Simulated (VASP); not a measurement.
# LaSi3S3 (P-3m1) in VASP: single point with PBE

Aim: the single point of LaSi3S3 with PBE.

Everything below comes from runs of VASP 6.6.1. Logs are shortened: lines on timing, memory, paths and dates and some standing lists are left out, and cuts for length are marked.

## (1) The cell of the first run

It takes space group P-3m1 (No. 164, trigonal). Conventional cell: a = 5.785 Å, b = 5.785 Å, c = 5.664 Å, α = 90.00°, β = 90.00°, γ = 120.00°. La (site symmetry -3m) has 8 S at 2.83 to 3.82 Å and 6 Si at 2.89 Å within 3.9 Å. Si (site symmetry 2/m) has 2 S at 2.49 Å and 4 Si at 2.89 Å and 2 La at 2.89 Å within 3.3 Å. Within 3.3 Å of S (site symmetry 3m) lie 3 Si at 2.49 Å. S (site symmetry -3m) has 2 La at 2.83 Å and 6 S at 3.48 Å within 3.7 Å.

The cell was generated, and may not be a known phase.

## (2) Single point, PBE

Input file INCAR:

```
SYSTEM = LaSi3S3
  PREC = Accurate
  ENCUT = 500
  EDIFF = 1E-6
  ISMEAR = 0
  SIGMA = 0.2
  LREAL = .FALSE.
  LASPH = .TRUE.
  NELM = 200
  ALGO = Normal
  ISIF = 2
  LWAVE = .FALSE.
  LCHARG = .FALSE.
  GGA = PE
  NBANDS = 30
  GGA_COMPAT = .FALSE.
  LMAXMIX = 6
```

Input file KPOINTS:

```
Automatic mesh
0
G
  3 3 3
  0 0 0
```

Input file POSCAR:

```
LaSi3S3
1.0
    5.7845213250     -0.0000000029      0.0000000000
   -2.8922606600      5.0095424176      0.0000000000
    0.0000000000      0.0000000000      5.6639894311
La Si S
1 3 3
Direct
    0.0000000000      0.0000000000      0.5000000000
    0.5000000000      0.0000000000      0.5000000000
    0.0000000000      0.5000000000      0.5000000000
    0.5000000000      0.5000000000      0.5000000000
    0.3333333333      0.6666666667      0.8271509212
    0.6666666667      0.3333333333      0.1728490788
    0.0000000000      0.0000000000      0.0000000000
```

Potentials or basis: VASP PAW PBE potentials, release 64 (La, Si, S).

Started as:

```bash
$ cat potpaw_PBE.64/La/POTCAR potpaw_PBE.64/Si/POTCAR potpaw_PBE.64/S/POTCAR > POTCAR
$ mpirun -np 1 vasp_std > vasp.out
```

OUTCAR:

```text
SYSTEM = LaSi3S3
   PREC = Accurate
   ENCUT = 500
   EDIFF = 1E-6
   ISMEAR = 0
   LREAL = .FALSE.
   LASPH = .TRUE.
   NELM = 200
   ISIF = 2
   GGA = PE

 ion  position               nearest neighbor table
   1  0.000  0.000  0.500-   7 2.83   7 2.83   4 2.89   4 2.89   3 2.89   3 2.89   2 2.89   2 2.89

   2  0.500  0.000  0.500-   5 2.49   6 2.49   3 2.89   3 2.89   4 2.89   4 2.89   1 2.89   1 2.89

   3  0.000  0.500  0.500-   5 2.49   6 2.49   2 2.89   2 2.89   1 2.89   1 2.89   4 2.89   4 2.89

   4  0.500  0.500  0.500-   5 2.49   6 2.49   1 2.89   1 2.89   2 2.89   2 2.89   3 2.89   3 2.89

   5  0.333  0.667  0.827-   2 2.49   3 2.49   4 2.49
   6  0.667  0.333  0.173-   2 2.49   3 2.49   4 2.49
   7  0.000  0.000  0.000-   1 2.83   1 2.83

  LATTYP: Found a hexagonal cell.
 ALAT       =     5.7845213250
 C/A-ratio  =     0.9791630306

  Lattice vectors:

 A1 = (   5.7845213250,  -0.0000000029,   0.0000000000)
 A2 = (  -2.8922606600,   5.0095424176,   0.0000000000)
 A3 = (   0.0000000000,   0.0000000000,   5.6639894311)

Analysis of symmetry for initial positions (statically):
=====================================================================
 Subroutine PRICEL returns:
 Original cell was already a primitive cell.

 Routine SETGRP: Setting up the symmetry group for a
 hexagonal supercell.

 Subroutine GETGRP returns: Found 12 space group operations
 (whereof 12 operations were pure point group operations)
 out of a pool of 24 trial point group operations.

The static configuration has the point symmetry D_3d.

Analysis of symmetry for dynamics (positions and initial velocities):
=====================================================================
 Subroutine PRICEL returns:
 Original cell was already a primitive cell.

 Routine SETGRP: Setting up the symmetry group for a
 hexagonal supercell.

 Subroutine GETGRP returns: Found 12 space group operations
 (whereof 12 operations were pure point group operations)
 out of a pool of 24 trial point group operations.

The dynamic configuration has the point symmetry D_3d.

 Subroutine INISYM returns: Found 12 space group operations
 (whereof 12 operations are pure point group operations),
 and found     1 'primitive' translations

----------------------------------------------------------------------------------------

[... 87 lines left out ...]
   NSW    =      0    number of steps for IOM
   IBRION =     -1    ionic relax: 0-MD 1-quasi-New 2-CG
   NFREE  =      0    steps in history (QN), initial steepest desc. (CG)
   ISIF   =      2    stress and relaxation
   ISYM   =      2    0-nonsym 1-usesym 2-fastsym
   POTIM  = 0.5000    time-step for ionic-motion
   TEBEG  =    0.0;   TEEND  =   0.0 temperature during run
   PSTRESS=    0.0 pullay stress
   NELECT =      41.0000    total number of electrons
   NUPDOWN=      -1.0000    fix difference up-down
   EMIN   =  10.00;   EMAX   =-10.00  energy-range for DOS
   EFERMI =   0.00;   METHOD = LEGACY
   ISMEAR =     0;   SIGMA  =   0.20  broadening in eV -4-tet -1-fermi 0-gaus
   EFERMI_NEDOS =   21; number of points for ismear=-14 and -15
   IALGO  =     38    algorithm
   IMIX   =      4    mixing-type and parameters
     AMIX     =   0.40;   BMIX     =  1.00
     AMIX_MAG =   1.60;   BMIX_MAG =  1.00
  volume/ion in A,a.u.               =      23.45       158.23
  Fermi-wavevector in a.u.,A,eV,Ry     =   1.031035  1.948374 14.463449  1.063034
  Thomas-Fermi vector in A             =   2.165163
   LORBIT       =      0    0 simple, 1 ext, 2 COOP (PROOUT), +10 PAW based schemes
   GGA     = PE    functional components
   LHFCALC =     F    Hartree Fock is set to
   AEXX    =    0.0000 exact exchange contribution
   IVDW    =     0    specifies the selected vdW correction
   LEPSILON=     F    determine dielectric tensor
   LRPA    =     F    only Hartree local field effects (RPA)
 non-spin polarized calculation
 Gauss-broadening in eV      SIGMA  =   0.20
  energy-cutoff  :      500.00
  volume of cell :      164.13
 maximum number of plane-waves:      4185
 NGX is ok and might be reduce to    42

 number of electron      40.9999993 magnetization

 Free energy of the ion-electron system (eV)
  ---------------------------------------------------
  ext. energy  EPLUGINS =         0.00000000
  ---------------------------------------------------
  free energy    TOTEN  =       -31.92216200 eV

  energy without entropy =      -31.79451520  energy(sigma->0) =      -31.85833860

 E-fermi :   4.5247     XC(G=0):  -9.3263

 val. band max:        4.4015501798   @ k =   0.0000   0.3333   0.3333
 cond. band min:       4.6083489636   @ k =   0.3333   0.3333   0.3333
 fundamental gap:      0.2067987838
 Fermi energy:         4.5247362118

 k-point     1 :       0.0000    0.0000    0.0000
  band No.  band energies     occupation
      1     -26.6437      2.00000
      2     -10.8123      2.00000
      3     -10.8123      2.00000
      4     -10.5668      2.00000
      5      -8.6533      2.00000
      6      -7.8237      2.00000
[... 220 lines left out ...]
     29       8.2768      0.00000
     30       8.2768      0.00000

------------------------ aborting loop because EDIFF is reached ----------------------------------------

  FORCE on cell =-STRESS in cart. coord.  units (eV):
  Direction    XX          YY          ZZ          XY          YZ          ZX
  --------------------------------------------------------------------------------------
  -------------------------------------------------------------------------------------
  Total       -0.3293784     -0.3293784     -0.2181660      0.0000000     -0.0000000      0.0000000
  in kB       -3.2152720     -3.2152720     -2.1296571      0.0000000     -0.0000000      0.0000000
  external PRESSURE =      -2.8534004 kB  Pullay stress =       0.0000000 kB

 VOLUME and BASIS-vectors are now :
 -----------------------------------------------------------------------------
  energy-cutoff  :      500.00
  volume of cell :      164.13
      direct lattice vectors                 reciprocal lattice vectors
     5.784521325 -0.000000003  0.000000000     0.172875151  0.099809515  0.000000000
    -2.892260660  5.009542418  0.000000000     0.000000000  0.199619030  0.000000000
     0.000000000  0.000000000  5.663989431     0.000000000  0.000000000  0.176554002

 POSITION                                       TOTAL-FORCE (eV/Angst)
 -----------------------------------------------------------------------------------
      0.00000      0.00000      2.83199         0.000000     -0.000000      0.000000
      2.89226     -0.00000      2.83199         0.000000     -0.000000      0.000000
     -1.44613      2.50477      2.83199         0.000000     -0.000000      0.000000
      1.44613      2.50477      2.83199         0.000000     -0.000000      0.000000
      0.00000      3.33969      4.68497        -0.000000      0.000000     -0.066365
      2.89226      1.66985      0.97902         0.000000      0.000000      0.066365
      0.00000      0.00000      0.00000         0.000000     -0.000000      0.000000
 -----------------------------------------------------------------------------------
    total drift:                               -0.000000      0.000000     -0.000000

  FREE ENERGIE OF THE ION-ELECTRON SYSTEM (eV)
  ---------------------------------------------------
  free  energy   TOTEN  =       -31.9221619968 eV

  energy  without entropy=      -31.7945152031  energy(sigma->0) =      -31.85833860
```

OSZICAR:

```text
N       E                     dE             d eps       ncg     rms          rms(c)
DAV:   1     0.317166243146E+03    0.31717E+03   -0.15036E+04   420   0.141E+03
DAV:   2     0.316790651150E+02   -0.28549E+03   -0.26440E+03   484   0.295E+02
DAV:   3    -0.267276182419E+02   -0.58407E+02   -0.54102E+02   608   0.119E+02
DAV:   4    -0.327134967412E+02   -0.59859E+01   -0.57882E+01   748   0.374E+01
DAV:   5    -0.329917037084E+02   -0.27821E+00   -0.27706E+00   696   0.643E+00    0.115E+01
DAV:   6    -0.320595301416E+02    0.93217E+00   -0.59507E+00   696   0.155E+01    0.624E+00
DAV:   7    -0.319838088006E+02    0.75721E-01   -0.22677E+00   632   0.572E+00    0.453E+00
DAV:   8    -0.319229713810E+02    0.60837E-01   -0.52795E-01   672   0.314E+00    0.224E+00
DAV:   9    -0.319193095362E+02    0.36618E-02   -0.10366E-01   642   0.152E+00    0.507E-01
DAV:  10    -0.319213970464E+02   -0.20875E-02   -0.15986E-02   672   0.659E-01    0.362E-01
DAV:  11    -0.319219523894E+02   -0.55534E-03   -0.31366E-03   744   0.267E-01    0.152E-01
DAV:  12    -0.319221141984E+02   -0.16181E-03   -0.51803E-04   744   0.126E-01    0.635E-02
DAV:  13    -0.319221712874E+02   -0.57089E-04   -0.24211E-04   800   0.793E-02    0.226E-02
DAV:  14    -0.319221622105E+02    0.90769E-05   -0.38520E-05   642   0.224E-02    0.935E-03
DAV:  15    -0.319221619968E+02    0.21370E-06   -0.58280E-06   664   0.129E-02
   1 F= -.31922162E+02 E0= -.31858339E+02  d E =-.127647E+00
```

Wall time 60 s (1 thread of Intel Xeon 8481C, shared host); peak memory 0.26 GiB.

What came out:

| Property | Result |
| --- | --- |
| Free energy | -31.9222 eV |
| Pressure | -0.3 GPa |
| Largest force | 0.066 eV/Å |
| Band gap on the k mesh | zero (an odd number of electrons rules out a gap without spin polarisation) |

Forces in eV/Å, atoms in the order of the input:
```
La   0.000  0.000  0.000
Si   0.000  0.000  0.000
Si   0.000  0.000  0.000
Si   0.000  0.000  0.000
S    0.000  0.000 -0.066
S    0.000  0.000  0.066
S    0.000  0.000  0.000
```

Levels at points of the mesh, in eV from the Fermi level:
```csv
k point,band 17,band 18,band 19,band 20,band 21,band 22,band 23,band 24
"(0.00, 0.00, 0.00)",-0.90,-0.81,-0.81,-0.56,0.12,0.12,2.30,2.30
```

Caveat: the k points lie up to 0.42 Å⁻¹ apart, too coarse for converged energies and pressures of a metal; spin-orbit coupling is left out, which moves the levels of the heavy elements; an odd number of electrons without spin polarisation forces a metal; a magnetic or distorted state may lie lower.

The gap in the log of VASP goes by the Fermi energy; the results here count the filled bands.